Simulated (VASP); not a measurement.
# NaCl (Fm-3m) in VASP: a series of runs

The runs below take NaCl through single point, relaxation of cell and atoms, with PBEsol.

Program: VASP 6.6.1. These are calculated values, not measurements. Logs are shortened: lines on timing, memory, paths and dates and some standing lists are left out, and cuts for length are marked.

## (1) The cell of the first run

The structure is cubic, space group Fm-3m (No. 225). Conventional cell: a = 4.718 Å, b = 4.718 Å, c = 4.718 Å, α = 90.00°, β = 90.00°, γ = 90.00°. Na (site symmetry m-3m) has 6 Cl at 2.36 Å within 3.1 Å. Within 3.1 Å of Cl (site symmetry m-3m) lie 6 Na at 2.36 Å.

## (2) Single point, PBEsol

INCAR

```
PREC     = Accurate       # precision mode
ENCUT    = 500            # plane-wave cutoff, eV
EDIFF    = 1E-6           # SCF threshold, eV
ISMEAR   = 0              # smearing method
SIGMA    = 0.02           # smearing width, eV
LREAL    = False          # projectors in reciprocal space
LASPH    = True           # aspherical terms in the spheres
NELM     = 120            # most SCF steps
ALGO     = Normal         # electronic algorithm
ISIF     = 2              # what is computed and relaxed
LWAVE    = False          # write WAVECAR
LCHARG   = False          # write CHGCAR
GGA      = PS             # functional
NBANDS   = 14             # bands
GGA_COMPAT= False
```

KPOINTS

```
Automatic mesh
0
Gamma
  12 12 12
```

POSCAR

```
NaCl
1.0
    0.0000000000      2.3589929881      2.3589929881
    2.3589929881      0.0000000000      2.3589929881
    2.3589929881      2.3589929881      0.0000000000
Na Cl
1 1
Direct
    0.0000000000      0.0000000000      0.0000000000
    0.5000000000      0.5000000000      0.5000000000
```

Potentials or basis: VASP PAW PBE potentials, release 64 (Na_pv, Cl).

Launch:

```
$ cat potpaw_PBE.64/Na_pv/POTCAR potpaw_PBE.64/Cl/POTCAR > POTCAR
$ mpirun -np 1 vasp_std > vasp.out
```

OUTCAR:

```text
PREC = Accurate
   ENCUT = 500
   EDIFF = 1E-6
   ISMEAR = 0
   LREAL = False
   LASPH = True
   NELM = 120
   ISIF = 2
   GGA = PS

 ion  position               nearest neighbor table
   1  0.000  0.000  0.000-   2 2.36   2 2.36   2 2.36   2 2.36   2 2.36   2 2.36
   2  0.500  0.500  0.500-   1 2.36   1 2.36   1 2.36   1 2.36   1 2.36   1 2.36

  LATTYP: Found a face centered cubic cell.
 ALAT       =     4.7179859762

  Lattice vectors:

 A1 = (   0.0000000000,   2.3589929881,   2.3589929881)
 A2 = (   2.3589929881,   0.0000000000,   2.3589929881)
 A3 = (   2.3589929881,   2.3589929881,   0.0000000000)

Analysis of symmetry for initial positions (statically):
=====================================================================
 Subroutine PRICEL returns:
 Original cell was already a primitive cell.

 Routine SETGRP: Setting up the symmetry group for a
 face centered cubic supercell.

 Subroutine GETGRP returns: Found 48 space group operations
 (whereof 48 operations were pure point group operations)
 out of a pool of 48 trial point group operations.

The static configuration has the point symmetry O_h .

Analysis of symmetry for dynamics (positions and initial velocities):
=====================================================================
 Subroutine PRICEL returns:
 Original cell was already a primitive cell.

 Routine SETGRP: Setting up the symmetry group for a
 face centered cubic supercell.

 Subroutine GETGRP returns: Found 48 space group operations
 (whereof 48 operations were pure point group operations)
 out of a pool of 48 trial point group operations.

The dynamic configuration has the point symmetry O_h .

 Subroutine INISYM returns: Found 48 space group operations
 (whereof 48 operations are pure point group operations),
 and found     1 'primitive' translations

----------------------------------------------------------------------------------------

                                     Primitive cell

  volume of cell :      26.2549

  direct lattice vectors                    reciprocal lattice vectors
     0.000000000  2.358992988  2.358992988    -0.211954848  0.211954848  0.211954848
     2.358992988  0.000000000  2.358992988     0.211954848 -0.211954848  0.211954848
     2.358992988  2.358992988  0.000000000     0.211954848  0.211954848 -0.211954848

  length of vectors
     3.336119877  3.336119877  3.336119877     0.367116565  0.367116565  0.367116565

  position of ions in fractional coordinates (direct lattice)
     0.000000000  0.000000000  0.000000000
     0.500000000  0.500000000  0.500000000

  ion indices of the primitive-cell ions
   primitive index   ion index
                 1           1
[... 86 lines left out ...]
   EMIN   =  10.00;   EMAX   =-10.00  energy-range for DOS
   EFERMI =   0.00;   METHOD = LEGACY
   ISMEAR =     0;   SIGMA  =   0.02  broadening in eV -4-tet -1-fermi 0-gaus
   EFERMI_NEDOS =   21; number of points for ismear=-14 and -15
   IALGO  =     38    algorithm
   IMIX   =      4    mixing-type and parameters
     AMIX     =   0.40;   BMIX     =  1.00
     AMIX_MAG =   1.60;   BMIX_MAG =  1.00
  volume/ion in A,a.u.               =      13.13        88.59
  Fermi-wavevector in a.u.,A,eV,Ry     =   1.327540  2.508686 23.978387  1.762362
  Thomas-Fermi vector in A             =   2.456844
   LORBIT       =      0    0 simple, 1 ext, 2 COOP (PROOUT), +10 PAW based schemes
   GGA     = PS    functional components
   LHFCALC =     F    Hartree Fock is set to
   AEXX    =    0.0000 exact exchange contribution
   IVDW    =     0    specifies the selected vdW correction
   LEPSILON=     F    determine dielectric tensor
   LRPA    =     F    only Hartree local field effects (RPA)
 non-spin polarized calculation
 Gauss-broadening in eV      SIGMA  =   0.02
  energy-cutoff  :      500.00
  volume of cell :       26.25
 maximum number of plane-waves:       684
   NGX = 13   NGY = 13   NGZ = 13

 number of electron      14.0000009 magnetization

 Free energy of the ion-electron system (eV)
  ---------------------------------------------------
  ext. energy  EPLUGINS =         0.00000000
  ---------------------------------------------------
  free energy    TOTEN  =        -5.44884928 eV

  energy without entropy =       -5.44884928  energy(sigma->0) =       -5.44884928

 E-fermi :   3.9328     XC(G=0): -10.9140

 val. band max:        3.7556419694   @ k =   0.0000   0.0000   0.0000
 cond. band min:      10.3061169717   @ k =   0.5000   0.5000   0.0000
 fundamental gap:      6.5504750023
 Fermi energy:         3.9327991065

 k-point     1 :       0.0000    0.0000    0.0000
  band No.  band energies     occupation
      1     -16.6949      2.00000
      2     -16.6949      2.00000
      3     -16.6949      2.00000
      4     -10.9749      2.00000
      5       3.7556      2.00000
      6       3.7556      2.00000
      7       3.7556      2.00000
      8      11.7095      0.00000
      9      14.6689      0.00000
     10      14.6689      0.00000
     11      14.6689      0.00000
     12      17.8094      0.00000
     13      17.8094      0.00000
     14      20.0305      0.00000
[... 377 lines left out ...]
      1     -16.9790      2.00000
      2     -16.7503      2.00000
      3     -16.7169      2.00000
      4      -9.4086      2.00000
      5      -0.2167      2.00000
      6       2.1439      2.00000
      7       2.8268      2.00000
      8      12.4623      0.00000
      9      14.7570      0.00000
     10      16.4368      0.00000
     11      17.5792      0.00000
     12      20.7693      0.00000
     13      22.5236      0.00000
     14      24.4959      0.00000

 [... further k-points ...]

------------------------ aborting loop because EDIFF is reached ----------------------------------------

  FORCE on cell =-STRESS in cart. coord.  units (eV):
  Direction    XX          YY          ZZ          XY          YZ          ZX
  --------------------------------------------------------------------------------------
  -------------------------------------------------------------------------------------
  Total        7.4633480      7.4633480      7.4633480      0.0000000      0.0000000      0.0000000
  in kB      455.4433128    455.4433128    455.4433128      0.0000000      0.0000000      0.0000000
  external PRESSURE =     455.4433128 kB  Pullay stress =       0.0000000 kB

 VOLUME and BASIS-vectors are now :
 -----------------------------------------------------------------------------
  energy-cutoff  :      500.00
  volume of cell :       26.25
      direct lattice vectors                 reciprocal lattice vectors
     0.000000000  2.358992988  2.358992988    -0.211954848  0.211954848  0.211954848
     2.358992988  0.000000000  2.358992988     0.211954848 -0.211954848  0.211954848
     2.358992988  2.358992988  0.000000000     0.211954848  0.211954848 -0.211954848

 POSITION                                       TOTAL-FORCE (eV/Angst)
 -----------------------------------------------------------------------------------
      0.00000      0.00000      0.00000         0.000000     -0.000000      0.000000
      2.35899      2.35899      2.35899        -0.000000      0.000000     -0.000000
 -----------------------------------------------------------------------------------
    total drift:                                0.000000     -0.000000     -0.000000

  FREE ENERGIE OF THE ION-ELECTRON SYSTEM (eV)
  ---------------------------------------------------
  free  energy   TOTEN  =        -5.4488492767 eV

  energy  without entropy=       -5.4488492767  energy(sigma->0) =       -5.44884928
```

OSZICAR:

```text
N       E                     dE             d eps       ncg     rms          rms(c)
DAV:   1     0.998348276903E+02    0.99835E+02   -0.70880E+03  2054   0.115E+03
DAV:   2    -0.117156989671E+00   -0.99952E+02   -0.92668E+02  2222   0.305E+02
DAV:   3    -0.559302509618E+01   -0.54759E+01   -0.54530E+01  2592   0.653E+01
DAV:   4    -0.565559191303E+01   -0.62567E-01   -0.62550E-01  2322   0.717E+00
DAV:   5    -0.565660261038E+01   -0.10107E-02   -0.10107E-02  2568   0.953E-01    0.318E+00
DAV:   6    -0.547647132644E+01    0.18013E+00   -0.21171E-01  2882   0.512E+00    0.224E+00
DAV:   7    -0.544901353314E+01    0.27458E-01   -0.80481E-02  2760   0.274E+00    0.131E+00
DAV:   8    -0.544892493114E+01    0.88602E-04   -0.52043E-03  2280   0.830E-01    0.260E-01
DAV:   9    -0.544884070765E+01    0.84223E-04   -0.16479E-04  2538   0.211E-01    0.441E-02
DAV:  10    -0.544884844830E+01   -0.77407E-05   -0.23352E-05  2462   0.101E-01    0.131E-02
DAV:  11    -0.544884927675E+01   -0.82845E-06   -0.42265E-06  2520   0.232E-02
   1 F= -.54488493E+01 E0= -.54488493E+01  d E =-.164631E-38
```

Wall time 9.7 s (1 thread of Intel Xeon (Emerald Rapids), shared host); peak memory 0.15 GiB.

Results:

```
Free energy            : -5.4488 eV
Pressure               : 45.5 GPa
Band gap on the k mesh : 6.55 eV (least direct gap 7.91 eV)
```

Caveat: the cell stands under pressure; the PAW data sets were made with another functional, which shifts forces and pressure a little.

## (3) Relaxation of cell and atoms, PBEsol, target pressure 60 GPa, at which the enthalpy is minimised

This run uses another cell than the first one, of 12.25 Å³/atom.

INCAR

```
PREC = Accurate
ENCUT = 500
EDIFF = 1E-7
ISMEAR = 0
SIGMA = 0.02
LREAL = F
LASPH = T
NELM = 120
ALGO = Normal
ISIF = 3
LWAVE = F
LCHARG = F
GGA = PS
IBRION = 2
NSW = 70
EDIFFG = -0.004
PSTRESS = 600.0
GGA_COMPAT = F
NELMIN = 4
```

KPOINTS

```
regular mesh
0
Gamma
  12 12 12
```

POSCAR

```
NaCl
1.0
    0.0000000000      2.3051570832      2.3051570832
    2.3051570832      0.0000000000      2.3051570832
    2.3051570832      2.3051570832      0.0000000000
Na Cl
1 1
Direct
    0.0000000000      0.0000000000      0.0000000000
    0.5000000000      0.5000000000      0.5000000000
```

Potentials or basis: VASP PAW PBE potentials, release 64 (Na_pv, Cl).

Launch:

```
$ cat potpaw_PBE.64/Na_pv/POTCAR potpaw_PBE.64/Cl/POTCAR > POTCAR
$ mpirun -np 1 vasp_std > vasp.out
```

Wall time 40 s (1 thread of Intel Xeon 8481C, shared host); peak memory 0.14 GiB.

The run converged. Its results:

- Free energy: -4.8973 eV
- Relaxed volume: 12.29 Å³/atom
- Relaxed cell: a = 3.263 Å, b = 3.263 Å, c = 3.263 Å, α = 60.00°, β = 60.00°, γ = 60.00°
- Space group after relaxing (to 0.1 Å): Fm-3m (No. 225)
- Energy change on relaxing (the run minimises the enthalpy): -14.1 meV/atom
- Ionic steps: 3
- Pressure after relaxing: 60.0 GPa
- Band gap on the k mesh: 6.23 eV (least direct gap 7.71 eV)

The path:
```tsv
step	energy change (eV)	largest force (eV/Å)	pressure (GPa)	volume (Å³)
1	0.0000	0.0000	60.73	24.50
2	-0.0739	0.0000	58.73	24.70
3	-0.0283	0.0000	60.01	24.57
```

Final structure:
```
CELL_PARAMETERS angstrom
0.00000 2.30751 2.30751
2.30751 0.00000 2.30751
2.30751 2.30751 0.00000
ATOMIC_POSITIONS crystal
Na 0.00000 0.00000 0.00000
Cl 0.50000 0.50000 0.50000
```

Levels at points of the mesh, in eV from the valence-band top:
| k point | band 4 | band 5 | band 6 | band 7 | band 8 | band 9 | band 10 | band 11 |
| --- | --- | --- | --- | --- | --- | --- | --- | --- |
| (0.00, 0.00, 0.00) | -15.14 | 0.00 | 0.00 | 0.00 | 8.52 | 10.79 | 10.79 | 10.79 |
| (0.50, 0.00, 0.00) | -13.30 | -4.76 | -0.93 | -0.93 | 7.71 | 11.88 | 11.88 | 15.89 |
| (0.50, 0.50, 0.00) | -13.46 | -4.00 | -1.48 | -1.48 | 6.23 | 8.95 | 16.40 | 17.18 |

Caveat: the cell is relaxed towards a set pressure, so the run minimises the enthalpy, not the energy; the PAW data sets were made with another functional, which shifts forces and pressure a little. Zero-point motion and thermal expansion aren't in these numbers.
